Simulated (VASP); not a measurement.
The system is TlCl.

```
Tl Cl
1.0
     3.74621    0.00000    0.00000
     0.00000    3.74621    0.00000
     0.00000    0.00000    3.74621
Tl Cl
1 1
Direct
  0.00000 0.00000 0.00000
  0.50000 0.50000 0.50000
```

This cell differs from its parent crystal: strain -1.2%.

Base run:

- Program: VASP 6.6.1
- Functional: r2SCAN
- Potentials or basis: VASP PAW PBE potentials, release 64 (Tl_d, Cl)
- Cutoff: 550 eV
- k mesh: 6 × 6 × 6
- Occupations: gaussian, width 0.01 eV
- Spin: no spin polarisation

Its results: band gap on the k mesh 2.32 eV; pressure 2.4 GPa.

Task: The run is repeated on the same cell with these changes: functional from r2SCAN to PBE; cutoff from 550 eV to 500 eV; occupations from gaussian, width 0.01 eV to fermi-dirac, width 0.02 eV. What comes out?

Result: Band gap on the k mesh 1.89 eV; pressure 3.6 GPa.

Caveats: spin-orbit coupling is left out, which moves the levels of the heavy elements; the PAW data sets were made with another functional, which shifts forces and pressure a little (at least some runs); the cell stands under pressure (at least some runs).

A k mesh can miss the band edges.

Wall-clock times with 2 atoms in the input: PBE single point, 8.7 s; r2SCAN single point, 51 s. They ran on one MPI rank of Intel Xeon Platinum 8488C (Sapphire Rapids). Launch command: `mpirun -np 1 vasp_std > vasp.out`. This isn't a like-for-like benchmark. The hosts were shared with other jobs.
